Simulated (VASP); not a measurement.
# SiO2 (P1) in VASP: further runs

The runs below take SiO2 through single point, with PBE.

All numbers are computed with VASP 6.6.1; they aren't measurements. Logs are shortened: lines on timing, memory, paths and dates and some standing lists are left out, and cuts for length are marked.

## Step 1: The cell of the first run

The typed cell holds 9 atoms: a = 4.941 Å, b = 5.043 Å, c = 5.623 Å, α = 90.97°, β = 89.50°, γ = 119.30°.

## Step 2: Single point, PBE

Contents of INCAR:

```
SYSTEM = SiO2
ALGO = Normal ; EDIFF = 1E-6
ENCUT = 520 ; GGA = PE
ISIF = 2 ; ISMEAR = 0
LASPH = .True. ; LCHARG = .False.
LREAL = .False. ; LWAVE = .False.
NBANDS = 34 ; NELM = 80
PREC = Accurate ; SIGMA = 0.02
```

Contents of KPOINTS:

```
k-points
0
Gamma
  1 1 1
  0 0 0
```

Contents of POSCAR:

```
SiO2
1.0
    4.9414362900      0.0017556296      0.0217624014
   -2.4691977252      4.3969673079     -0.0430083332
    0.0238301798     -0.0406220501      5.6226545931
Si O
3 6
Direct
    0.0157190752      0.4910415530      0.3370872053
    0.5306081036      0.5017423402      0.6810252178
    0.5109991829     -0.0141368192     -0.0003955015
    0.6035022957      0.7895071525      0.8279628815
    0.8008572412      0.5668759062      0.5059419357
    0.7834335528      0.2076855126      0.1690302533
    0.3938299317      0.1880652067      0.8367418213
    0.2088984672      0.4324096912      0.4846871167
    0.2211813280      0.8080763914      0.1666308723
```

Potentials or basis: VASP PAW PBE potentials, release 64 (Si, O).

Launch:

```sh
> cat potpaw_PBE.64/Si/POTCAR potpaw_PBE.64/O/POTCAR > POTCAR
> mpirun -np 1 vasp_gam > vasp.out
```

OUTCAR:

```text
SYSTEM = SiO2
   EDIFF = 1E-6
   ENCUT = 520
   GGA = PE
   ISIF = 2
   ISMEAR = 0
   LASPH = .True.
   LREAL = .False.
   NELM = 80
   PREC = Accurate

 ion  position               nearest neighbor table
   1  0.016  0.491  0.337-   8 1.41   5 1.59   6 1.62   9 1.72   2 3.09
   2  0.531  0.502  0.681-   4 1.54   5 1.56   7 1.65   8 1.83   3 3.04   1 3.09   3 3.15
   3  0.511  0.986  1.000-   6 1.58   9 1.58   4 1.59   7 1.68   2 3.04   2 3.15
   4  0.604  0.790  0.828-   2 1.54   3 1.59
   5  0.801  0.567  0.506-   2 1.56   1 1.59
   6  0.783  0.208  0.169-   3 1.58   1 1.62
   7  0.394  0.188  0.837-   2 1.65   3 1.68
   8  0.209  0.432  0.485-   1 1.41   2 1.83
   9  0.221  0.808  0.167-   3 1.58   1 1.72

  LATTYP: Found a triclinic cell.
 ALAT       =     4.9414845231
 B/A-ratio  =     1.7446778183
 C/A-ratio  =     1.1378871680
 COS(alpha) =     0.0000168469
 COS(beta)  =     0.0086393533
 COS(gamma) =     0.8600987703

  Lattice vectors:

 A1 = (   4.9414362900,   0.0017556296,   0.0217624014)
 A2 = (   7.4136748548,   4.4004785671,   0.0005164696)
 A3 = (   0.0238301798,  -0.0406220501,   5.6226545931)

Analysis of symmetry for initial positions (statically):
=====================================================================
 Subroutine PRICEL returns:
 Original cell was already a primitive cell.

 Routine SETGRP: Setting up the symmetry group for a
 triclinic supercell.

 Subroutine GETGRP returns: Found  1 space group operations
 (whereof  1 operations were pure point group operations)
 out of a pool of  2 trial point group operations.

The static configuration has the point symmetry C_1 .

Analysis of symmetry for dynamics (positions and initial velocities):
=====================================================================
 Subroutine PRICEL returns:
 Original cell was already a primitive cell.

 Routine SETGRP: Setting up the symmetry group for a
 triclinic supercell.

 Subroutine GETGRP returns: Found  1 space group operations
 (whereof  1 operations were pure point group operations)
 out of a pool of  2 trial point group operations.

The dynamic configuration has the point symmetry C_1 .

 Subroutine INISYM returns: Found  1 space group operations
 (whereof  1 operations are pure point group operations),
[... 89 lines left out ...]
   NSW    =      0    number of steps for IOM
   IBRION =     -1    ionic relax: 0-MD 1-quasi-New 2-CG
   NFREE  =      0    steps in history (QN), initial steepest desc. (CG)
   ISIF   =      2    stress and relaxation
   ISYM   =      2    0-nonsym 1-usesym 2-fastsym
   POTIM  = 0.5000    time-step for ionic-motion
   TEBEG  =    0.0;   TEEND  =   0.0 temperature during run
   PSTRESS=    0.0 pullay stress
   NELECT =      48.0000    total number of electrons
   NUPDOWN=      -1.0000    fix difference up-down
   EMIN   =  10.00;   EMAX   =-10.00  energy-range for DOS
   EFERMI =   0.00;   METHOD = LEGACY
   ISMEAR =     0;   SIGMA  =   0.02  broadening in eV -4-tet -1-fermi 0-gaus
   EFERMI_NEDOS =   21; number of points for ismear=-14 and -15
   IALGO  =     38    algorithm
   IMIX   =      4    mixing-type and parameters
     AMIX     =   0.40;   BMIX     =  1.00
     AMIX_MAG =   1.60;   BMIX_MAG =  1.00
  volume/ion in A,a.u.               =      13.58        91.61
  Fermi-wavevector in a.u.,A,eV,Ry     =   1.199004  2.265790 19.559891  1.437611
  Thomas-Fermi vector in A             =   2.334878
   LORBIT       =      0    0 simple, 1 ext, 2 COOP (PROOUT), +10 PAW based schemes
   GGA     = PE    functional components
   LHFCALC =     F    Hartree Fock is set to
   AEXX    =    0.0000 exact exchange contribution
   IVDW    =     0    specifies the selected vdW correction
   LEPSILON=     F    determine dielectric tensor
   LRPA    =     F    only Hartree local field effects (RPA)
 non-spin polarized calculation
 Gauss-broadening in eV      SIGMA  =   0.02
  energy-cutoff  :      520.00
  volume of cell :      122.18
 maximum number of plane-waves:      1643
 NGX is ok and might be reduce to    40
   NGX = 19   NGY = 19   NGZ = 21

 number of electron      48.0000004 magnetization

 Free energy of the ion-electron system (eV)
  ---------------------------------------------------
  ext. energy  EPLUGINS =         0.00000000
  ---------------------------------------------------
  free energy    TOTEN  =       -68.19266633 eV

  energy without entropy =      -68.19266633  energy(sigma->0) =      -68.19266633

 E-fermi :   0.8857     XC(G=0):  -8.7258

 val. band max:        0.6902637352   @ k =   0.0000   0.0000   0.0000
 cond. band min:       6.1337391627   @ k =   0.0000   0.0000   0.0000
 fundamental gap:      5.4434754275
 Fermi energy:         0.8857483407

 k-point     1 :       0.0000    0.0000    0.0000
  band No.  band energies     occupation
      1     -19.0250      2.00000
      2     -17.9229      2.00000
      3     -17.3332      2.00000
      4     -16.7879      2.00000
      5     -16.6207      2.00000
      6     -16.2722      2.00000
[... 26 lines left out ...]
     33      12.9495      0.00000
     34      13.5911      0.00000

------------------------ aborting loop because EDIFF is reached ----------------------------------------

  FORCE on cell =-STRESS in cart. coord.  units (eV):
  Direction    XX          YY          ZZ          XY          YZ          ZX
  --------------------------------------------------------------------------------------
  -------------------------------------------------------------------------------------
  Total       15.4269855      3.3132978      5.2768437     -2.5905140      3.0986546      0.8971619
  in kB      202.2964249     43.4477819     69.1960605    -33.9698072     40.6331321     11.7646213
  external PRESSURE =     104.9800891 kB  Pullay stress =       0.0000000 kB

 VOLUME and BASIS-vectors are now :
 -----------------------------------------------------------------------------
  energy-cutoff  :      520.00
  volume of cell :      122.18
      direct lattice vectors                 reciprocal lattice vectors
     4.941436290  0.001755630  0.021762401     0.202330104  0.113621827 -0.000036639
    -2.469197725  4.396967308 -0.043008333    -0.000088028  0.227396122  0.001643244
     0.023830180 -0.040622050  5.622654593    -0.000783789  0.001299608  0.177864646

 POSITION                                       TOTAL-FORCE (eV/Angst)
 -----------------------------------------------------------------------------------
     -1.12677      2.14543      1.87455        -7.047244      3.202230     -7.316068
      1.39929      2.17941      3.81914        -2.589146     -3.995914     -2.136456
      0.11460      4.29510      5.58915        -2.229055      1.727409     -0.297597
      1.05245      3.43886      4.63453         0.508575      1.793267      1.008906
      2.56971      2.47339      2.83778        -0.396333      1.525015      0.054536
      3.36250      0.90770      0.95852         1.990461      0.486706      0.093740
      1.50166      0.79362      4.70519         0.247430      0.567022     -0.534282
     -0.02390      1.88197      2.71118        11.279954     -2.619609      7.756617
     -0.89838      3.54670      0.90697        -1.764642     -2.686126      1.370604
 -----------------------------------------------------------------------------------
    total drift:                                0.000717      0.000285      0.000725

  FREE ENERGIE OF THE ION-ELECTRON SYSTEM (eV)
  ---------------------------------------------------
  free  energy   TOTEN  =       -68.1926663324 eV

  energy  without entropy=      -68.1926663324  energy(sigma->0) =      -68.19266633
```

stdout:

```text
POSCAR found type information on POSCAR SiO
 POSCAR found :  2 types and       9 ions
 scaLAPACK will be used
 LDA part: xc-table for (Slater+PW92), standard interpolation
 POSCAR, INCAR and KPOINTS ok, starting setup
 FFT: planning ... GRIDC
 FFT: planning ... GRID_SOFT
 FFT: planning ... GRID
 WAVECAR not read
 entering main loop
```

Wall time 6 s (1 thread of Intel Xeon 6975P-C (Granite Rapids), shared host); peak memory 0.22 GiB.

Results:

* Free energy: -68.1927 eV
* Pressure: 10.5 GPa
* Largest force: 13.938 eV/Å
* Band gap on the k mesh: 5.44 eV

Forces on the atoms (eV/Å):
```
Si  -7.047  3.202 -7.316
Si  -2.589 -3.996 -2.136
Si  -2.229  1.727 -0.298
O    0.509  1.793  1.009
O   -0.396  1.525  0.055
O    1.990  0.487  0.094
O    0.247  0.567 -0.534
O   11.280 -2.620  7.757
O   -1.765 -2.686  1.371
```

Stress tensor (GPa, compression positive):
```
20.23 -3.40  1.18
-3.40  4.34  4.06
 1.18  4.06  6.92
```

Caveat: the k points lie up to 1.46 Å⁻¹ apart; forces of over 1 eV/Å act on the atoms, so gaps and moduli don't describe the material at rest. A k mesh can miss the band edges.

## Step 3: Single point, PBE

Contents of INCAR:

```
PREC = Accurate ; ENCUT = 520
EDIFF = 1E-6 ; ISMEAR = 0
SIGMA = 0.02 ; LREAL = False
LASPH = True ; NELM = 80
ALGO = Normal ; ISIF = 2
LWAVE = False ; LCHARG = False
GGA = PE ; NBANDS = 34
```

Contents of KPOINTS:

```
regular mesh
0
Gamma
  2 2 1
```

POSCAR is that of step 2.

Potentials or basis: VASP PAW PBE potentials, release 64 (Si, O).

Launch:

```sh
> cat potpaw_PBE.64/Si/POTCAR potpaw_PBE.64/O/POTCAR > POTCAR
> mpirun -np 1 vasp_std > vasp.out
```

OUTCAR:

```text
PREC = Accurate
   ENCUT = 520
   EDIFF = 1E-6
   ISMEAR = 0
   LREAL = False
   LASPH = True
   NELM = 80
   ISIF = 2
   GGA = PE

 ion  position               nearest neighbor table
   1  0.016  0.491  0.337-   8 1.41   5 1.59   6 1.62   9 1.72   2 3.09
   2  0.531  0.502  0.681-   4 1.54   5 1.56   7 1.65   8 1.83   3 3.04   1 3.09   3 3.15
   3  0.511  0.986  1.000-   6 1.58   9 1.58   4 1.59   7 1.68   2 3.04   2 3.15
   4  0.604  0.790  0.828-   2 1.54   3 1.59
   5  0.801  0.567  0.506-   2 1.56   1 1.59
   6  0.783  0.208  0.169-   3 1.58   1 1.62
   7  0.394  0.188  0.837-   2 1.65   3 1.68
   8  0.209  0.432  0.485-   1 1.41   2 1.83
   9  0.221  0.808  0.167-   3 1.58   1 1.72

  LATTYP: Found a triclinic cell.
 ALAT       =     4.9414845231
 B/A-ratio  =     1.7446778183
 C/A-ratio  =     1.1378871680
 COS(alpha) =     0.0000168469
 COS(beta)  =     0.0086393533
 COS(gamma) =     0.8600987703

  Lattice vectors:

 A1 = (   4.9414362900,   0.0017556296,   0.0217624014)
 A2 = (   7.4136748548,   4.4004785671,   0.0005164696)
 A3 = (   0.0238301798,  -0.0406220501,   5.6226545931)

Analysis of symmetry for initial positions (statically):
=====================================================================
 Subroutine PRICEL returns:
 Original cell was already a primitive cell.

 Routine SETGRP: Setting up the symmetry group for a
 triclinic supercell.

 Subroutine GETGRP returns: Found  1 space group operations
 (whereof  1 operations were pure point group operations)
 out of a pool of  2 trial point group operations.

The static configuration has the point symmetry C_1 .

Analysis of symmetry for dynamics (positions and initial velocities):
=====================================================================
 Subroutine PRICEL returns:
 Original cell was already a primitive cell.

 Routine SETGRP: Setting up the symmetry group for a
 triclinic supercell.

 Subroutine GETGRP returns: Found  1 space group operations
 (whereof  1 operations were pure point group operations)
 out of a pool of  2 trial point group operations.

The dynamic configuration has the point symmetry C_1 .

 Subroutine INISYM returns: Found  1 space group operations
 (whereof  1 operations are pure point group operations),
 and found     1 'primitive' translations

----------------------------------------------------------------------------------------

                                     Primitive cell

  volume of cell :     122.1809

  direct lattice vectors                    reciprocal lattice vectors
     4.941436290  0.001755630  0.021762401     0.202330104  0.113621827 -0.000036639
    -2.469197725  4.396967308 -0.043008333    -0.000088028  0.227396122  0.001643244
     0.023830180 -0.040622050  5.622654593    -0.000783789  0.001299608  0.177864646

  length of vectors
     4.941484523  5.043025742  5.622851830     0.232050408  0.227402076  0.177871121

  position of ions in fractional coordinates (direct lattice)
[... 42 lines left out ...]

 Subroutine IBZKPT returns following result:
 ===========================================

 Found      4 irreducible k-points:

 Following reciprocal coordinates:
            Coordinates               Weight
  0.000000  0.000000  0.000000      1.000000
  0.500000  0.000000  0.000000      1.000000
  0.000000  0.500000  0.000000      1.000000
  0.500000  0.500000  0.000000      1.000000
   k-points           NKPTS =      4   k-points in BZ     NKDIM =      4   number of bands    NBANDS=     34
   number of dos      NEDOS =    301   number of ions     NIONS =      9
   total plane-waves  NPLWV =  67200
   dimension x,y,z NGX =    40 NGY =   40 NGZ =   42
   dimension x,y,z NGXF=    80 NGYF=   80 NGZF=   84
   ions per type =               3   6
   NGX,Y,Z   is equivalent  to a cutoff of  13.46, 13.19, 12.42 a.u.
   NGXF,Y,Z  is equivalent  to a cutoff of  26.91, 26.37, 24.84 a.u.
 SYSTEM =  unknown system
   PREC   = accura    normal or accurate (medium, high low for compatibility)
   ISTART =      0    job   : 0-new  1-cont  2-samecut
   ICHARG =      2    charge: 1-file 2-atom 10-const
   ISPIN  =      1    spin polarized calculation?
   LNONCOLLINEAR =      F non collinear calculations
   LSORBIT =      F    spin-orbit coupling
   LASPH  =      T    aspherical Exc in radial PAW
   ENCUT  =  520.0 eV  38.22 Ry    6.18 a.u.   9.19  9.38 10.45*2*pi/ulx,y,z
   NELM   =     80;   NELMIN=  2; NELMDL= -5     # of ELM steps
   EDIFF  = 0.1E-05   stopping-criterion for ELM
   LREAL  =      F    real-space projection
   EDIFFG = 0.1E-04   stopping-criterion for IOM
   NSW    =      0    number of steps for IOM
   IBRION =     -1    ionic relax: 0-MD 1-quasi-New 2-CG
   NFREE  =      0    steps in history (QN), initial steepest desc. (CG)
   ISIF   =      2    stress and relaxation
   ISYM   =      2    0-nonsym 1-usesym 2-fastsym
   POTIM  = 0.5000    time-step for ionic-motion
   TEBEG  =    0.0;   TEEND  =   0.0 temperature during run
   PSTRESS=    0.0 pullay stress
   NELECT =      48.0000    total number of electrons
   NUPDOWN=      -1.0000    fix difference up-down
   EMIN   =  10.00;   EMAX   =-10.00  energy-range for DOS
   EFERMI =   0.00;   METHOD = LEGACY
   ISMEAR =     0;   SIGMA  =   0.02  broadening in eV -4-tet -1-fermi 0-gaus
   EFERMI_NEDOS =   21; number of points for ismear=-14 and -15
   IALGO  =     38    algorithm
   IMIX   =      4    mixing-type and parameters
     AMIX     =   0.40;   BMIX     =  1.00
     AMIX_MAG =   1.60;   BMIX_MAG =  1.00
  volume/ion in A,a.u.               =      13.58        91.61
  Fermi-wavevector in a.u.,A,eV,Ry     =   1.199004  2.265790 19.559891  1.437611
  Thomas-Fermi vector in A             =   2.334878
   LORBIT       =      0    0 simple, 1 ext, 2 COOP (PROOUT), +10 PAW based schemes
   GGA     = PE    functional components
   LHFCALC =     F    Hartree Fock is set to
   AEXX    =    0.0000 exact exchange contribution
   IVDW    =     0    specifies the selected vdW correction
   LEPSILON=     F    determine dielectric tensor
   LRPA    =     F    only Hartree local field effects (RPA)
 non-spin polarized calculation
 Gauss-broadening in eV      SIGMA  =   0.02
  energy-cutoff  :      520.00
  volume of cell :      122.18
 maximum number of plane-waves:      3306
 NGX is ok and might be reduce to    40
   NGX = 19   NGY = 19   NGZ = 21

 number of electron      48.0000004 magnetization

 Free energy of the ion-electron system (eV)
  ---------------------------------------------------
  ext. energy  EPLUGINS =         0.00000000
  ---------------------------------------------------
  free energy    TOTEN  =       -69.19523503 eV

  energy without entropy =      -69.19523503  energy(sigma->0) =      -69.19523503

 E-fermi :   0.8767     XC(G=0):  -8.7425

 val. band max:        0.7477728991   @ k =   0.5000   0.5000   0.0000
 cond. band min:       6.1130632701   @ k =   0.0000   0.0000   0.0000
 fundamental gap:      5.3652903710
 Fermi energy:         0.8767342750

 k-point     1 :       0.0000    0.0000    0.0000
  band No.  band energies     occupation
      1     -19.0539      2.00000
      2     -17.9555      2.00000
      3     -17.3840      2.00000
      4     -16.8525      2.00000
      5     -16.6633      2.00000
      6     -16.3419      2.00000
[... 137 lines left out ...]
     33      12.3307      0.00000
     34      12.7634      0.00000

------------------------ aborting loop because EDIFF is reached ----------------------------------------

  FORCE on cell =-STRESS in cart. coord.  units (eV):
  Direction    XX          YY          ZZ          XY          YZ          ZX
  --------------------------------------------------------------------------------------
  -------------------------------------------------------------------------------------
  Total       14.3309035      3.2393871      7.5417507     -2.8088028      3.0250418      0.9028682
  in kB      187.9233344     42.4785799     98.8961325    -36.8322618     39.6678373     11.8394497
  external PRESSURE =     109.7660156 kB  Pullay stress =       0.0000000 kB

 VOLUME and BASIS-vectors are now :
 -----------------------------------------------------------------------------
  energy-cutoff  :      520.00
  volume of cell :      122.18
      direct lattice vectors                 reciprocal lattice vectors
     4.941436290  0.001755630  0.021762401     0.202330104  0.113621827 -0.000036639
    -2.469197725  4.396967308 -0.043008333    -0.000088028  0.227396122  0.001643244
     0.023830180 -0.040622050  5.622654593    -0.000783789  0.001299608  0.177864646

 POSITION                                       TOTAL-FORCE (eV/Angst)
 -----------------------------------------------------------------------------------
     -1.12677      2.14543      1.87455        -7.189019      3.259305     -7.533514
      1.39929      2.17941      3.81914        -2.696373     -4.072106     -2.201622
      0.11460      4.29510      5.58915        -2.144999      1.680700     -0.438001
      1.05245      3.43886      4.63453        -0.012790      1.581016      1.080244
      2.56971      2.47339      2.83778        -0.320409      0.843563     -0.142269
      3.36250      0.90770      0.95852         1.369707      0.798788      0.077120
      1.50166      0.79362      4.70519         0.750535      0.784754     -0.550291
     -0.02390      1.88197      2.71118        11.428915     -1.920021      8.247681
     -0.89838      3.54670      0.90697        -1.185567     -2.955999      1.460652
 -----------------------------------------------------------------------------------
    total drift:                                0.000544      0.000288      0.000740

  FREE ENERGIE OF THE ION-ELECTRON SYSTEM (eV)
  ---------------------------------------------------
  free  energy   TOTEN  =       -69.1952350348 eV

  energy  without entropy=      -69.1952350348  energy(sigma->0) =      -69.19523503
```

It took 12 s on 1 thread of Intel Xeon 6975P-C (Granite Rapids), shared host; peak memory 0.22 GiB.

Results:

| Quantity | Value |
| --- | --- |
| Free energy | -69.1952 eV |
| Pressure | 11.0 GPa |
| Largest force | 14.224 eV/Å |
| Band gap on the k mesh | 5.37 eV, indirect (least direct gap 5.49 eV) |

Forces on the atoms (eV/Å):
```
Si  -7.189  3.259 -7.534
Si  -2.696 -4.072 -2.202
Si  -2.145  1.681 -0.438
O   -0.013  1.581  1.080
O   -0.320  0.844 -0.142
O    1.370  0.799  0.077
O    0.751  0.785 -0.550
O   11.429 -1.920  8.248
O   -1.186 -2.956  1.461
```

Levels at points of the mesh, in eV from the valence-band top:
```tsv
k point	band 22	band 23	band 24	band 25	band 26	band 27
(0.00, 0.00, 0.00)	-0.70	-0.53	-0.13	5.37	8.41	8.71
(0.50, 0.00, 0.00)	-0.95	-0.57	-0.20	7.27	8.15	9.14
(0.00, 0.50, 0.00)	-1.05	-0.44	-0.15	7.48	8.34	8.72
(0.50, 0.50, 0.00)	-0.95	-0.50	0.00	7.38	8.09	8.93
```

Caveat: the k points lie up to 1.12 Å⁻¹ apart; forces of over 1 eV/Å act on the atoms, so gaps and moduli don't describe the material at rest. A k mesh can miss the band edges.

(Continued in part 2 of 2.)
